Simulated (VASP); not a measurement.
# Rh2O (antifluorite type) (Fm-3m) in VASP: notebook

Runs on Rh2O (antifluorite type). Level: PBE. Tasks: single point.

Program: VASP 6.6.1. These are calculated values, not measurements. Logs are shortened: lines on timing, memory, paths and dates and some standing lists are left out, and cuts for length are marked.

### Step 1. The cell of the first run

It takes space group Fm-3m (No. 225, cubic). The conventional cell has a = 5.341 Å, b = 5.341 Å, c = 5.341 Å, α = 90.00°, β = 90.00°, γ = 90.00°. Rh (site symmetry -43m) has 4 O at 2.31 Å and 6 Rh at 2.67 Å within 3.1 Å. O (site symmetry m-3m) has 8 Rh at 2.31 Å within 3.1 Å.

### Step 2. Single point, PBE

INCAR

```
PREC     = Accurate       # precision mode
ENCUT    = 520            # plane-wave cutoff, eV
EDIFF    = 1E-6           # SCF threshold, eV
ISMEAR   = -1             # smearing method
SIGMA    = 0.06122561905347299 # smearing width, eV
LREAL    = F              # projectors in reciprocal space
LASPH    = T              # aspherical terms in the spheres
NELM     = 100            # most SCF steps
ALGO     = Normal         # electronic algorithm
ISIF     = 2              # what is computed and relaxed
LWAVE    = F              # write WAVECAR
LCHARG   = F              # write CHGCAR
GGA      = PE             # functional
NBANDS   = 25             # bands
```

KPOINTS

```
Automatic mesh
0
Gamma
  12 12 12
```

POSCAR

```
Rh2O
1.0
    0.0000000000      2.6703838799      2.6703838799
    2.6703838799      0.0000000000      2.6703838799
    2.6703838799      2.6703838799      0.0000000000
Rh O
2 1
Direct
    0.2500000000      0.2500000000      0.2500000000
    0.7500000000      0.7500000000      0.7500000000
    0.0000000000      0.0000000000      0.0000000000
```

Potentials or basis: VASP PAW PBE potentials, release 64 (Rh_pv, O).

Started as:

```console
cat potpaw_PBE.64/Rh_pv/POTCAR potpaw_PBE.64/O/POTCAR > POTCAR
mpirun -np 1 vasp_std > vasp.out
```

OUTCAR:

```text
PREC = Accurate
   ENCUT = 520
   EDIFF = 1E-6
   ISMEAR = -1
   LREAL = F
   LASPH = T
   NELM = 100
   ISIF = 2
   GGA = PE

 ion  position               nearest neighbor table
   1  0.250  0.250  0.250-   3 2.31   3 2.31   3 2.31   3 2.31   2 2.67   2 2.67   2 2.67   2 2.67
                             2 2.67   2 2.67
   2  0.750  0.750  0.750-   3 2.31   3 2.31   3 2.31   3 2.31   1 2.67   1 2.67   1 2.67   1 2.67
                             1 2.67   1 2.67
   3  0.000  0.000  0.000-   2 2.31   2 2.31   2 2.31   1 2.31   1 2.31   1 2.31   2 2.31   1 2.31

  LATTYP: Found a face centered cubic cell.
 ALAT       =     5.3407677598

  Lattice vectors:

 A1 = (   0.0000000000,   2.6703838799,   2.6703838799)
 A2 = (   2.6703838799,   0.0000000000,   2.6703838799)
 A3 = (   2.6703838799,   2.6703838799,   0.0000000000)

Analysis of symmetry for initial positions (statically):
=====================================================================
 Subroutine PRICEL returns:
 Original cell was already a primitive cell.

 Routine SETGRP: Setting up the symmetry group for a
 face centered cubic supercell.

 Subroutine GETGRP returns: Found 48 space group operations
 (whereof 48 operations were pure point group operations)
 out of a pool of 48 trial point group operations.

The static configuration has the point symmetry O_h .

Analysis of symmetry for dynamics (positions and initial velocities):
=====================================================================
 Subroutine PRICEL returns:
 Original cell was already a primitive cell.

 Routine SETGRP: Setting up the symmetry group for a
 face centered cubic supercell.

 Subroutine GETGRP returns: Found 48 space group operations
 (whereof 48 operations were pure point group operations)
 out of a pool of 48 trial point group operations.

The dynamic configuration has the point symmetry O_h .

 Subroutine INISYM returns: Found 48 space group operations
 (whereof 48 operations are pure point group operations),
 and found     1 'primitive' translations

----------------------------------------------------------------------------------------

                                     Primitive cell

  volume of cell :      38.0847

  direct lattice vectors                    reciprocal lattice vectors
     0.000000000  2.670383880  2.670383880    -0.187238997  0.187238997  0.187238997
     2.670383880  0.000000000  2.670383880     0.187238997 -0.187238997  0.187238997
     2.670383880  2.670383880  0.000000000     0.187238997  0.187238997 -0.187238997

  length of vectors
     3.776493100  3.776493100  3.776493100     0.324307456  0.324307456  0.324307456

  position of ions in fractional coordinates (direct lattice)
     0.250000000  0.250000000  0.250000000
     0.750000000  0.750000000  0.750000000
     0.000000000  0.000000000  0.000000000

  ion indices of the primitive-cell ions
   primitive index   ion index
                 1           1
                 2           2
                 3           3

----------------------------------------------------------------------------------------

 KPOINTS: Automatic mesh

Automatic generation of k-mesh.
 Grid dimensions read from file:
 generate k-points for:   12   12   12

 Generating k-lattice:

  Cartesian coordinates                     Fractional coordinates (reciprocal lattice)
    -0.015603250  0.015603250  0.015603250     0.083333333  0.000000000  0.000000000
     0.015603250 -0.015603250  0.015603250     0.000000000  0.083333333  0.000000000
     0.015603250  0.015603250 -0.015603250     0.000000000  0.000000000  0.083333333

  Length of vectors
     0.027025621  0.027025621  0.027025621

  Shift w.r.t. Gamma in fractional coordinates (k-lattice)
     0.000000000  0.000000000  0.000000000

 Subroutine IBZKPT returns following result:
 ===========================================

 Found     72 irreducible k-points:

 Following reciprocal coordinates:
            Coordinates               Weight
  0.000000  0.000000  0.000000      1.000000
  0.083333  0.000000  0.000000      8.000000
  0.166667  0.000000  0.000000      8.000000
  0.250000  0.000000  0.000000      8.000000
  0.333333  0.000000  0.000000      8.000000
  0.416667  0.000000  0.000000      8.000000
[... 16 lines left out ...]
  0.500000  0.166667  0.000000     24.000000
 -0.416667  0.166667  0.000000     24.000000
 [... further k-points ...]
   k-points           NKPTS =     72   k-points in BZ     NKDIM =     72   number of bands    NBANDS=     25
   number of dos      NEDOS =    301   number of ions     NIONS =      3
   total plane-waves  NPLWV =  21952
   dimension x,y,z NGX =    28 NGY =   28 NGZ =   28
   dimension x,y,z NGXF=    56 NGYF=   56 NGZF=   56
   ions per type =               2   1
   NGX,Y,Z   is equivalent  to a cutoff of  12.33, 12.33, 12.33 a.u.
   NGXF,Y,Z  is equivalent  to a cutoff of  24.65, 24.65, 24.65 a.u.
 SYSTEM =  unknown system
   PREC   = accura    normal or accurate (medium, high low for compatibility)
   ISTART =      0    job   : 0-new  1-cont  2-samecut
   ICHARG =      2    charge: 1-file 2-atom 10-const
   ISPIN  =      1    spin polarized calculation?
   LNONCOLLINEAR =      F non collinear calculations
   LSORBIT =      F    spin-orbit coupling
   LASPH  =      T    aspherical Exc in radial PAW
   ENCUT  =  520.0 eV  38.22 Ry    6.18 a.u.   7.02  7.02  7.02*2*pi/ulx,y,z
   NELM   =    100;   NELMIN=  2; NELMDL= -5     # of ELM steps
   EDIFF  = 0.1E-05   stopping-criterion for ELM
   LREAL  =      F    real-space projection
   EDIFFG = 0.1E-04   stopping-criterion for IOM
   NSW    =      0    number of steps for IOM
   IBRION =     -1    ionic relax: 0-MD 1-quasi-New 2-CG
   NFREE  =      0    steps in history (QN), initial steepest desc. (CG)
   ISIF   =      2    stress and relaxation
   ISYM   =      2    0-nonsym 1-usesym 2-fastsym
   POTIM  = 0.5000    time-step for ionic-motion
   TEBEG  =    0.0;   TEEND  =   0.0 temperature during run
   PSTRESS=    0.0 pullay stress
   NELECT =      36.0000    total number of electrons
   NUPDOWN=      -1.0000    fix difference up-down
   EMIN   =  10.00;   EMAX   =-10.00  energy-range for DOS
   EFERMI =   0.00;   METHOD = LEGACY
   ISMEAR =    -1;   SIGMA  =   0.06  broadening in eV -4-tet -1-fermi 0-gaus
   EFERMI_NEDOS =   21; number of points for ismear=-14 and -15
   IALGO  =     38    algorithm
   IMIX   =      4    mixing-type and parameters
     AMIX     =   0.40;   BMIX     =  1.00
     AMIX_MAG =   1.60;   BMIX_MAG =  1.00
  volume/ion in A,a.u.               =      12.69        85.67
  Fermi-wavevector in a.u.,A,eV,Ry     =   1.606665  3.036156 35.121699  2.581372
  Thomas-Fermi vector in A             =   2.702816
   LORBIT       =      0    0 simple, 1 ext, 2 COOP (PROOUT), +10 PAW based schemes
   GGA     = PE    functional components
   LHFCALC =     F    Hartree Fock is set to
   AEXX    =    0.0000 exact exchange contribution
   IVDW    =     0    specifies the selected vdW correction
   LEPSILON=     F    determine dielectric tensor
   LRPA    =     F    only Hartree local field effects (RPA)
 non-spin polarized calculation
  energy-cutoff  :      520.00
  volume of cell :       38.08
 maximum number of plane-waves:      1038
   NGX = 13   NGY = 13   NGZ = 13

 number of electron      36.0000016 magnetization

 Free energy of the ion-electron system (eV)
  ---------------------------------------------------
  ext. energy  EPLUGINS =         0.00000000
  ---------------------------------------------------
  free energy    TOTEN  =       -17.54746854 eV

  energy without entropy =      -17.49694261  energy(sigma->0) =      -17.52220558

 E-fermi :   9.3500     XC(G=0): -12.9683

 val. band max:        9.3478209679   @ k =   0.0833   0.0833   0.0000
 cond. band min:       9.3507179140   @ k =   0.3333   0.1667   0.0833
 fundamental gap:      0.0028969460
 Fermi energy:         9.3499622647

 k-point     1 :       0.0000    0.0000    0.0000
  band No.  band energies     occupation
      1     -37.1629      2.00000
      2     -37.1629      2.00000
      3     -37.1629      2.00000
      4     -36.8327      2.00000
      5     -36.8327      2.00000
      6     -36.8327      2.00000
[... 17 lines left out ...]
     24      18.6459      0.00000
     25      24.6909      0.00000

 k-point     2 :       0.0833    0.0000    0.0000
  band No.  band energies     occupation
      1     -37.1584      2.00000
      2     -37.1576      2.00000
      3     -37.1576      2.00000
      4     -36.8397      2.00000
      5     -36.8386      2.00000
      6     -36.8386      2.00000
[... 17 lines left out ...]
     24      18.8722      0.00000
     25      23.8483      0.00000

 k-point     3 :       0.1667    0.0000    0.0000
  band No.  band energies     occupation
      1     -37.1451      2.00000
      2     -37.1420      2.00000
      3     -37.1420      2.00000
      4     -36.8600      2.00000
      5     -36.8560      2.00000
      6     -36.8560      2.00000
[... 17 lines left out ...]
     24      19.4422      0.00000
     25      23.3232      0.00000

 k-point     4 :       0.2500    0.0000    0.0000
  band No.  band energies     occupation
      1     -37.1233      2.00000
      2     -37.1170      2.00000
      3     -37.1170      2.00000
      4     -36.8912      2.00000
      5     -36.8835      2.00000
      6     -36.8835      2.00000
[... 17 lines left out ...]
     24      20.1001      0.00000
     25      22.9594      0.00000

 k-point     5 :       0.3333    0.0000    0.0000
  band No.  band energies     occupation
      1     -37.0938      2.00000
      2     -37.0840      2.00000
      3     -37.0840      2.00000
      4     -36.9301      2.00000
      5     -36.9189      2.00000
      6     -36.9189      2.00000
[... 17 lines left out ...]
     24      20.5761      0.00000
     25      22.6816      0.00000

 k-point     6 :       0.4167    0.0000    0.0000
  band No.  band energies     occupation
      1     -37.0578      2.00000
      2     -37.0451      2.00000
      3     -37.0451      2.00000
      4     -36.9730      2.00000
      5     -36.9596      2.00000
      6     -36.9596      2.00000
[... 17 lines left out ...]
     24      20.7807      0.00000
     25      22.5049      0.00000
[... 393 lines left out ...]
 k-point    21 :       0.3333    0.1667    0.0000
  band No.  band energies     occupation
      1     -37.1656      2.00000
      2     -37.1633      2.00000
      3     -37.0471      2.00000
      4     -36.9691      2.00000
      5     -36.8417      2.00000
      6     -36.8393      2.00000
[... 17 lines left out ...]
     24      20.0194      0.00000
     25      21.6908      0.00000

 k-point    22 :       0.4167    0.1667    0.0000
  band No.  band energies     occupation
      1     -37.1452      2.00000
      2     -37.1403      2.00000
      3     -37.0952      2.00000
      4     -36.9230      2.00000
      5     -36.8689      2.00000
      6     -36.8644      2.00000
[... 17 lines left out ...]
     24      19.6097      0.00000
     25      22.5383      0.00000

 k-point    23 :       0.5000    0.1667    0.0000
  band No.  band energies     occupation
      1     -37.1368      2.00000
      2     -37.1145      2.00000
      3     -37.1075      2.00000
      4     -36.9051      2.00000
      5     -36.8985      2.00000
      6     -36.8817      2.00000
[... 17 lines left out ...]
     24      19.8165      0.00000
     25      22.9595      0.00000

 k-point    24 :      -0.4167    0.1667    0.0000
  band No.  band energies     occupation
      1     -37.1676      2.00000
      2     -37.0764      2.00000
      3     -37.0670      2.00000
      4     -36.9471      2.00000
      5     -36.9392      2.00000
      6     -36.8479      2.00000
[... 17 lines left out ...]
     24      20.3942      0.00000
     25      23.0770      0.00000

 [... further k-points ...]

------------------------ aborting loop because EDIFF is reached ----------------------------------------

  FORCE on cell =-STRESS in cart. coord.  units (eV):
  Direction    XX          YY          ZZ          XY          YZ          ZX
  --------------------------------------------------------------------------------------
  -------------------------------------------------------------------------------------
  Total        0.9551276      0.9551276      0.9551276      0.0000000     -0.0000000      0.0000000
  in kB       40.1810142     40.1810142     40.1810142      0.0000000     -0.0000000      0.0000000
  external PRESSURE =      40.1810142 kB  Pullay stress =       0.0000000 kB

 VOLUME and BASIS-vectors are now :
 -----------------------------------------------------------------------------
  energy-cutoff  :      520.00
  volume of cell :       38.08
      direct lattice vectors                 reciprocal lattice vectors
     0.000000000  2.670383880  2.670383880    -0.187238997  0.187238997  0.187238997
     2.670383880  0.000000000  2.670383880     0.187238997 -0.187238997  0.187238997
     2.670383880  2.670383880  0.000000000     0.187238997  0.187238997 -0.187238997

 POSITION                                       TOTAL-FORCE (eV/Angst)
 -----------------------------------------------------------------------------------
      1.33519      1.33519      1.33519         0.000000     -0.000000     -0.000000
      4.00558      4.00558      4.00558        -0.000000      0.000000      0.000000
      0.00000      0.00000      0.00000        -0.000000      0.000000      0.000000
 -----------------------------------------------------------------------------------
    total drift:                                0.000000      0.000000      0.000000

  FREE ENERGIE OF THE ION-ELECTRON SYSTEM (eV)
  ---------------------------------------------------
  free  energy   TOTEN  =       -17.5474685421 eV

  energy  without entropy=      -17.4969426101  energy(sigma->0) =      -17.52220558
```

Wall time 58 s (1 thread of AMD EPYC 9755, shared host); peak memory 0.16 GiB.

Results:

```
Free energy            : -17.5475 eV
Pressure               : 4.0 GPa
Band gap on the k mesh : zero (bands 18 and 19 overlap by 0.57 eV)
```

Levels at points of the mesh, in eV from the Fermi level:
```
           k point  band 16  band 17  band 18  band 19  band 20  band 21
(0.00, 0.00, 0.00)    -0.08    -0.01    -0.01    -0.01     1.39     1.39
(0.50, 0.00, 0.00)    -1.79    -1.79    -1.09     0.75     0.75     1.57
(0.50, 0.50, 0.00)    -0.86    -0.86    -0.48     0.17     1.28     3.33
```

Caveat: the cell stands under pressure.

### Step 3. Single point, PBE

This run uses another cell than the first one, of 12.95 Å³/atom.

INCAR

```
ALGO = Normal
EDIFF = 1E-6
ENCUT = 520
GGA = PE
ISIF = 2
ISMEAR = -1
LASPH = T
LCHARG = F
LREAL = F
LWAVE = F
NBANDS = 25
NELM = 100
PREC = Accurate
SIGMA = 0.06122561905347299
```

KPOINTS

```
k-points
0
Gamma
  12 12 12
```

POSCAR

```
Rh2O
1.0
    0.0000000000      2.6884275616      2.6884275616
    2.6884275616      0.0000000000      2.6884275616
    2.6884275616      2.6884275616      0.0000000000
Rh O
2 1
Direct
    0.2500000000      0.2500000000      0.2500000000
    0.7500000000      0.7500000000      0.7500000000
    0.0000000000      0.0000000000      0.0000000000
```

Potentials or basis: VASP PAW PBE potentials, release 64 (Rh_pv, O).

Started as:

```console
cat potpaw_PBE.64/Rh_pv/POTCAR potpaw_PBE.64/O/POTCAR > POTCAR
mpirun -np 1 vasp_std > vasp.out
```

OUTCAR:

```text
EDIFF = 1E-6
   ENCUT = 520
   GGA = PE
   ISIF = 2
   ISMEAR = -1
   LASPH = T
   LREAL = F
   NELM = 100
   PREC = Accurate

 ion  position               nearest neighbor table
   1  0.250  0.250  0.250-   3 2.33   3 2.33   3 2.33   3 2.33   2 2.69   2 2.69   2 2.69   2 2.69
                             2 2.69   2 2.69
   2  0.750  0.750  0.750-   3 2.33   3 2.33   3 2.33   3 2.33   1 2.69   1 2.69   1 2.69   1 2.69
                             1 2.69   1 2.69
   3  0.000  0.000  0.000-   2 2.33   2 2.33   2 2.33   1 2.33   1 2.33   1 2.33   2 2.33   1 2.33

  LATTYP: Found a face centered cubic cell.
 ALAT       =     5.3768551232

  Lattice vectors:

 A1 = (   0.0000000000,   2.6884275616,   2.6884275616)
 A2 = (   2.6884275616,   0.0000000000,   2.6884275616)
 A3 = (   2.6884275616,   2.6884275616,   0.0000000000)

Analysis of symmetry for initial positions (statically):
=====================================================================
 Subroutine PRICEL returns:
 Original cell was already a primitive cell.

[... 166 lines left out ...]
  free energy    TOTEN  =       -17.55819649 eV

  energy without entropy =      -17.50627423  energy(sigma->0) =      -17.53223536

 E-fermi :   9.0291     XC(G=0): -12.8444

 val. band max:        9.0248750796   @ k =   0.0833   0.0833   0.0000
 cond. band min:       9.0300449341   @ k =  -0.4167   0.4167   0.0000
 fundamental gap:      0.0051698545
 Fermi energy:         9.0290799692

 k-point     1 :       0.0000    0.0000    0.0000
  band No.  band energies     occupation
      1     -37.4234      2.00000
      2     -37.4234      2.00000
      3     -37.4234      2.00000
      4     -37.1148      2.00000
      5     -37.1148      2.00000
      6     -37.1148      2.00000
[... 661 lines left out ...]
     24      19.9358      0.00000
     25      22.5706      0.00000

 [... further k-points ...]

------------------------ aborting loop because EDIFF is reached ----------------------------------------

  FORCE on cell =-STRESS in cart. coord.  units (eV):
  Direction    XX          YY          ZZ          XY          YZ          ZX
  --------------------------------------------------------------------------------------
  -------------------------------------------------------------------------------------
  Total        0.0202991      0.0202991      0.0202991      0.0000000     -0.0000000      0.0000000
  in kB        0.8368778      0.8368778      0.8368778      0.0000000     -0.0000000      0.0000000
  external PRESSURE =       0.8368778 kB  Pullay stress =       0.0000000 kB

 VOLUME and BASIS-vectors are now :
 -----------------------------------------------------------------------------
  energy-cutoff  :      520.00
  volume of cell :       38.86
      direct lattice vectors                 reciprocal lattice vectors
     0.000000000  2.688427562  2.688427562    -0.185982322  0.185982322  0.185982322
     2.688427562  0.000000000  2.688427562     0.185982322 -0.185982322  0.185982322
     2.688427562  2.688427562  0.000000000     0.185982322  0.185982322 -0.185982322

 POSITION                                       TOTAL-FORCE (eV/Angst)
 -----------------------------------------------------------------------------------
      1.34421      1.34421      1.34421        -0.000000      0.000000      0.000000
      4.03264      4.03264      4.03264         0.000000     -0.000000     -0.000000
      0.00000      0.00000      0.00000        -0.000000     -0.000000     -0.000000
 -----------------------------------------------------------------------------------
    total drift:                                0.000000      0.000000      0.000000

  FREE ENERGIE OF THE ION-ELECTRON SYSTEM (eV)
  ---------------------------------------------------
  free  energy   TOTEN  =       -17.5581964877 eV

  energy  without entropy=      -17.5062742327  energy(sigma->0) =      -17.53223536
```

stdout:

```text
POSCAR found type information on POSCAR RhO
 POSCAR found :  2 types and       3 ions
 scaLAPACK will be used
 LDA part: xc-table for (Slater+PW92), standard interpolation
 POSCAR, INCAR and KPOINTS ok, starting setup
 FFT: planning ... GRIDC
 FFT: planning ... GRID_SOFT
 FFT: planning ... GRID
 WAVECAR not read
 entering main loop
```

It took 62 s on 1 thread of AMD EPYC 9755, shared host; peak memory 0.16 GiB.

Results:

```yaml
Free_energy: -17.5582 eV
Pressure: 0.1 GPa
Band_gap_on_the_k_mesh: zero (bands 18 and 19 overlap by 0.55 eV)
```

(Continued in part 2 of 2.)
